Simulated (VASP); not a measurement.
# Mg2ZnS3 (R3m) in VASP: single point with PBE

Aim: the single point of Mg2ZnS3 with PBE.

All numbers are computed with VASP 6.6.1; they aren't measurements. Logs are shortened: lines on timing, memory, paths and dates and some standing lists are left out, and cuts for length are marked.

## (1) The cell of the first run

Symmetry: R3m, No. 160, trigonal system. Conventional cell: a = 3.785 Å, b = 3.785 Å, c = 27.849 Å, α = 90.00°, β = 90.00°, γ = 120.00°. Mg (site symmetry 3m) has 6 S at 2.52 to 2.82 Å within 3.3 Å. Mg (site symmetry 3m) has 6 S at 2.47 to 2.81 Å within 3.3 Å. Zn (site symmetry 3m) has 4 S at 2.23 to 2.44 Å within 2.9 Å. S (site symmetry 3m) has 3 Zn at 2.44 Å and 3 Mg at 2.82 Å within 3.2 Å. S (site symmetry 3m) has 1 Zn at 2.23 Å and 3 Mg at 2.47 Å within 2.9 Å. Within 3.3 Å of S (site symmetry 3m) lie 6 Mg at 2.52 to 2.81 Å.

## (2) Single point, PBE

INCAR

```
ALGO = Normal
EDIFF = 1E-6
ENCUT = 600
GGA = PE
GGA_COMPAT = False
ISIF = 2
ISMEAR = 0
LASPH = True
LCHARG = False
LREAL = False
LWAVE = False
NBANDS = 26
NELM = 120
PREC = Accurate
SIGMA = 0.15
```

KPOINTS

```
k-points
0
Gamma
  4 4 4
```

POSCAR

```
Mg2ZnS3
1.0
    1.8924516036      1.0926074411      9.2830234999
   -1.8924516036      1.0926074411      9.2830234999
    0.0000000000     -2.1852148872      9.2830234993
Mg Zn S
2 1 3
Direct
    0.6043834984      0.6043834984      0.6043834984
    0.8288865932      0.8288865932      0.8288865932
    0.3744291494      0.3744291494      0.3744291494
    0.0018412406      0.0018412406      0.0018412406
    0.4544732630      0.4544732630      0.4544732630
    0.2258862555      0.2258862555      0.2258862555
```

Potentials or basis: VASP PAW PBE potentials, release 64 (Mg, Zn, S).

Started as:

```bash
cat potpaw_PBE.64/Mg/POTCAR potpaw_PBE.64/Zn/POTCAR potpaw_PBE.64/S/POTCAR > POTCAR
mpirun -np 1 vasp_std > vasp.out
```

OUTCAR:

```text
EDIFF = 1E-6
   ENCUT = 600
   GGA = PE
   ISIF = 2
   ISMEAR = 0
   LASPH = True
   LREAL = False
   NELM = 120
   PREC = Accurate

 ion  position               nearest neighbor table
   1  0.604  0.604  0.604-   6 2.52   6 2.52   6 2.52   4 2.82   4 2.82   4 2.82
   2  0.829  0.829  0.829-   5 2.47   5 2.47   5 2.47   6 2.81   6 2.81   6 2.81
   3  0.374  0.374  0.374-   5 2.23   4 2.44   4 2.44   4 2.44
   4  0.002  0.002  0.002-   3 2.44   3 2.44   3 2.44   1 2.82   1 2.82   1 2.82
   5  0.454  0.454  0.454-   3 2.23   2 2.47   2 2.47   2 2.47
   6  0.226  0.226  0.226-   1 2.52   1 2.52   1 2.52   2 2.81   2 2.81   2 2.81

  LATTYP: Found a trigonal (rhomboedric) cell.
 ALAT       =     9.5367546572
 COS(alpha) =     0.9212449631

  Lattice vectors:

 A1 = (   1.8924516036,   1.0926074411,   9.2830234999)
 A2 = (  -1.8924516036,   1.0926074411,   9.2830234999)
 A3 = (   0.0000000000,  -2.1852148872,   9.2830234993)

Analysis of symmetry for initial positions (statically):
=====================================================================
 Subroutine PRICEL returns:
 Original cell was already a primitive cell.

 Routine SETGRP: Setting up the symmetry group for a
 trigonal (rhombohedral) supercell.

 Subroutine GETGRP returns: Found  6 space group operations
 (whereof  6 operations were pure point group operations)
 out of a pool of 12 trial point group operations.

The static configuration has the point symmetry C_3v.

Analysis of symmetry for dynamics (positions and initial velocities):
=====================================================================
 Subroutine PRICEL returns:
 Original cell was already a primitive cell.

 Routine SETGRP: Setting up the symmetry group for a
 trigonal (rhombohedral) supercell.

 Subroutine GETGRP returns: Found  6 space group operations
 (whereof  6 operations were pure point group operations)
 out of a pool of 12 trial point group operations.

The dynamic configuration has the point symmetry C_3v.

 Subroutine INISYM returns: Found  6 space group operations
 (whereof  6 operations are pure point group operations),
 and found     1 'primitive' translations

----------------------------------------------------------------------------------------

                                     Primitive cell

  volume of cell :     115.1674

  direct lattice vectors                    reciprocal lattice vectors
     1.892451604  1.092607441  9.283023500     0.264207549  0.152540300  0.035907841
    -1.892451604  1.092607441  9.283023500    -0.264207549  0.152540300  0.035907841
     0.000000000 -2.185214887  9.283023499     0.000000000 -0.305080599  0.035907841

  length of vectors
     9.536754657  9.536754657  9.536754657     0.307186499  0.307186499  0.307186499

  position of ions in fractional coordinates (direct lattice)
     0.604383498  0.604383498  0.604383498
     0.828886593  0.828886593  0.828886593
     0.374429149  0.374429149  0.374429149
     0.001841241  0.001841241  0.001841241
     0.454473263  0.454473263  0.454473263
     0.225886256  0.225886256  0.225886256

  ion indices of the primitive-cell ions
   primitive index   ion index
                 1           1
                 2           2
                 3           3
                 4           4
                 5           5
                 6           6

----------------------------------------------------------------------------------------

 KPOINTS: k-points

Automatic generation of k-mesh.
 Grid dimensions read from file:
 generate k-points for:    4    4    4

 Generating k-lattice:

  Cartesian coordinates                     Fractional coordinates (reciprocal lattice)
     0.066051887  0.038135075  0.008976960     0.250000000  0.000000000  0.000000000
    -0.066051887  0.038135075  0.008976960     0.000000000  0.250000000  0.000000000
     0.000000000 -0.076270150  0.008976960     0.000000000  0.000000000  0.250000000

  Length of vectors
     0.076796625  0.076796625  0.076796625

  Shift w.r.t. Gamma in fractional coordinates (k-lattice)
     0.000000000  0.000000000  0.000000000

 Subroutine IBZKPT returns following result:
 ===========================================

 Found     13 irreducible k-points:

 Following reciprocal coordinates:
            Coordinates               Weight
  0.000000  0.000000  0.000000      1.000000
  0.250000  0.000000 -0.000000      6.000000
  0.500000  0.000000 -0.000000      3.000000
  0.250000  0.250000 -0.000000      6.000000
  0.500000  0.250000 -0.000000     12.000000
 -0.250000  0.250000  0.000000      6.000000
  0.500000  0.500000 -0.000000      3.000000
  0.250000  0.250000  0.250000      2.000000
  0.500000  0.250000  0.250000      6.000000
 -0.250000  0.250000  0.250000      6.000000
  0.500000  0.500000  0.250000      6.000000
 -0.250000  0.500000  0.250000      6.000000
  0.500000  0.500000  0.500000      1.000000
   k-points           NKPTS =     13   k-points in BZ     NKDIM =     13   number of bands    NBANDS=     26
   number of dos      NEDOS =    301   number of ions     NIONS =      6
   total plane-waves  NPLWV = 512000
   dimension x,y,z NGX =    80 NGY =   80 NGZ =   80
   dimension x,y,z NGXF=   160 NGYF=  160 NGZF=  160
   ions per type =               2   1   3
   NGX,Y,Z   is equivalent  to a cutoff of  13.95, 13.95, 13.95 a.u.
   NGXF,Y,Z  is equivalent  to a cutoff of  27.89, 27.89, 27.89 a.u.
 SYSTEM =  unknown system
   PREC   = accura    normal or accurate (medium, high low for compatibility)
   ISTART =      0    job   : 0-new  1-cont  2-samecut
   ICHARG =      2    charge: 1-file 2-atom 10-const
   ISPIN  =      1    spin polarized calculation?
   LNONCOLLINEAR =      F non collinear calculations
   LSORBIT =      F    spin-orbit coupling
   LASPH  =      T    aspherical Exc in radial PAW
   ENCUT  =  600.0 eV  44.10 Ry    6.64 a.u.  19.05 19.05 19.05*2*pi/ulx,y,z
   NELM   =    120;   NELMIN=  2; NELMDL= -5     # of ELM steps
   EDIFF  = 0.1E-05   stopping-criterion for ELM
   LREAL  =      F    real-space projection
   EDIFFG = 0.1E-04   stopping-criterion for IOM
   NSW    =      0    number of steps for IOM
   IBRION =     -1    ionic relax: 0-MD 1-quasi-New 2-CG
   NFREE  =      0    steps in history (QN), initial steepest desc. (CG)
   ISIF   =      2    stress and relaxation
   ISYM   =      2    0-nonsym 1-usesym 2-fastsym
   POTIM  = 0.5000    time-step for ionic-motion
   TEBEG  =    0.0;   TEEND  =   0.0 temperature during run
   PSTRESS=    0.0 pullay stress
   NELECT =      34.0000    total number of electrons
   NUPDOWN=      -1.0000    fix difference up-down
   EMIN   =  10.00;   EMAX   =-10.00  energy-range for DOS
   EFERMI =   0.00;   METHOD = LEGACY
   ISMEAR =     0;   SIGMA  =   0.15  broadening in eV -4-tet -1-fermi 0-gaus
   EFERMI_NEDOS =   21; number of points for ismear=-14 and -15
   IALGO  =     38    algorithm
   IMIX   =      4    mixing-type and parameters
     AMIX     =   0.40;   BMIX     =  1.00
     AMIX_MAG =   1.60;   BMIX_MAG =  1.00
  volume/ion in A,a.u.               =      19.19       129.53
  Fermi-wavevector in a.u.,A,eV,Ry     =   1.090079  2.059950 16.167422  1.188272
  Thomas-Fermi vector in A             =   2.226296
   LORBIT       =      0    0 simple, 1 ext, 2 COOP (PROOUT), +10 PAW based schemes
   GGA     = PE    functional components
   LHFCALC =     F    Hartree Fock is set to
   AEXX    =    0.0000 exact exchange contribution
   IVDW    =     0    specifies the selected vdW correction
   LEPSILON=     F    determine dielectric tensor
   LRPA    =     F    only Hartree local field effects (RPA)
 non-spin polarized calculation
 Gauss-broadening in eV      SIGMA  =   0.15
  energy-cutoff  :      600.00
  volume of cell :      115.17
 maximum number of plane-waves:      3874
 NGX is ok and might be reduce to    80

 number of electron      34.0000000 magnetization

 Free energy of the ion-electron system (eV)
  ---------------------------------------------------
  ext. energy  EPLUGINS =         0.00000000
  ---------------------------------------------------
  free energy    TOTEN  =       -23.29269213 eV

  energy without entropy =      -23.29269213  energy(sigma->0) =      -23.29269213

 E-fermi :   3.5763     XC(G=0):  -9.4608

 val. band max:        2.9346783758   @ k =   0.0000   0.0000   0.0000
 cond. band min:       4.9862521555   @ k =   0.0000   0.0000   0.0000
 fundamental gap:      2.0515737797
 Fermi energy:         3.5762987292

 k-point     1 :       0.0000    0.0000    0.0000
  band No.  band energies     occupation
      1     -10.0851      2.00000
      2      -9.1919      2.00000
      3      -8.6445      2.00000
      4      -3.5149      2.00000
      5      -3.4611      2.00000
      6      -3.4611      2.00000
[... 18 lines left out ...]
     25      10.3126      0.00000
     26      10.6900      0.00000

 k-point     2 :       0.2500    0.0000   -0.0000
  band No.  band energies     occupation
      1      -9.6874      2.00000
      2      -8.8705      2.00000
      3      -8.3984      2.00000
      4      -3.4941      2.00000
      5      -3.4194      2.00000
      6      -3.3901      2.00000
[... 18 lines left out ...]
     25      10.5917      0.00000
     26      10.8624      0.00000

 k-point     3 :       0.5000    0.0000   -0.0000
  band No.  band energies     occupation
      1      -9.1924      2.00000
      2      -8.4434      2.00000
      3      -8.1910      2.00000
      4      -3.4602      2.00000
      5      -3.3992      2.00000
      6      -3.3069      2.00000
[... 253 lines left out ...]
 k-point    12 :      -0.2500    0.5000    0.2500
  band No.  band energies     occupation
      1      -9.2033      2.00000
      2      -8.4690      2.00000
      3      -8.1707      2.00000
      4      -3.4969      2.00000
      5      -3.3023      2.00000
      6      -3.2783      2.00000
[... 18 lines left out ...]
     25      10.6039      0.00000
     26      11.3035      0.00000

 k-point    13 :       0.5000    0.5000    0.5000
  band No.  band energies     occupation
      1     -10.0453      2.00000
      2      -9.3354      2.00000
      3      -8.5232      2.00000
      4      -3.4611      2.00000
      5      -3.4611      2.00000
      6      -3.4443      2.00000
[... 18 lines left out ...]
     25      10.0982      0.00000
     26      10.3499      0.00000

------------------------ aborting loop because EDIFF is reached ----------------------------------------

  FORCE on cell =-STRESS in cart. coord.  units (eV):
  Direction    XX          YY          ZZ          XY          YZ          ZX
  --------------------------------------------------------------------------------------
  -------------------------------------------------------------------------------------
  Total       -0.1133585     -0.1133585      0.0192254      0.0000000     -0.0000000      0.0000000
  in kB       -1.5770123     -1.5770123      0.2674591      0.0000000     -0.0000000      0.0000000
  external PRESSURE =      -0.9621885 kB  Pullay stress =       0.0000000 kB

 VOLUME and BASIS-vectors are now :
 -----------------------------------------------------------------------------
  energy-cutoff  :      600.00
  volume of cell :      115.17
      direct lattice vectors                 reciprocal lattice vectors
     1.892451604  1.092607441  9.283023500     0.264207549  0.152540300  0.035907841
    -1.892451604  1.092607441  9.283023500    -0.264207549  0.152540300  0.035907841
     0.000000000 -2.185214887  9.283023499     0.000000000 -0.305080599  0.035907841

 POSITION                                       TOTAL-FORCE (eV/Angst)
 -----------------------------------------------------------------------------------
      0.00000     -0.00000     16.83152         0.000000      0.000000     -0.025813
      0.00000     -0.00000     23.08372         0.000000      0.000000     -0.024682
      0.00000     -0.00000     10.42750         0.000000      0.000000     -0.033790
      0.00000     -0.00000      0.05128         0.000000      0.000000     -0.008134
      0.00000     -0.00000     12.65666         0.000000     -0.000000      0.078216
      0.00000     -0.00000      6.29072         0.000000     -0.000000      0.014203
 -----------------------------------------------------------------------------------
    total drift:                               -0.000000     -0.000000      0.001286

  FREE ENERGIE OF THE ION-ELECTRON SYSTEM (eV)
  ---------------------------------------------------
  free  energy   TOTEN  =       -23.2926921306 eV

  energy  without entropy=      -23.2926921305  energy(sigma->0) =      -23.29269213
```

It took 6 min on 1 thread of Intel Xeon 8481C, shared host; peak memory 0.89 GiB.

Results:

```yaml
Free_energy: -23.2927 eV
Pressure: -0.1 GPa
Largest_force: 0.078 eV/Å
Band_gap_on_the_k_mesh: 2.05 eV
```

Forces in eV/Å, atoms in the order of the input:
```
Mg   0.000  0.000 -0.026
Mg   0.000  0.000 -0.025
Zn   0.000  0.000 -0.034
S    0.000  0.000 -0.008
S    0.000  0.000  0.078
S    0.000  0.000  0.014
```

Caveat: the k points lie up to 0.48 Å⁻¹ apart.
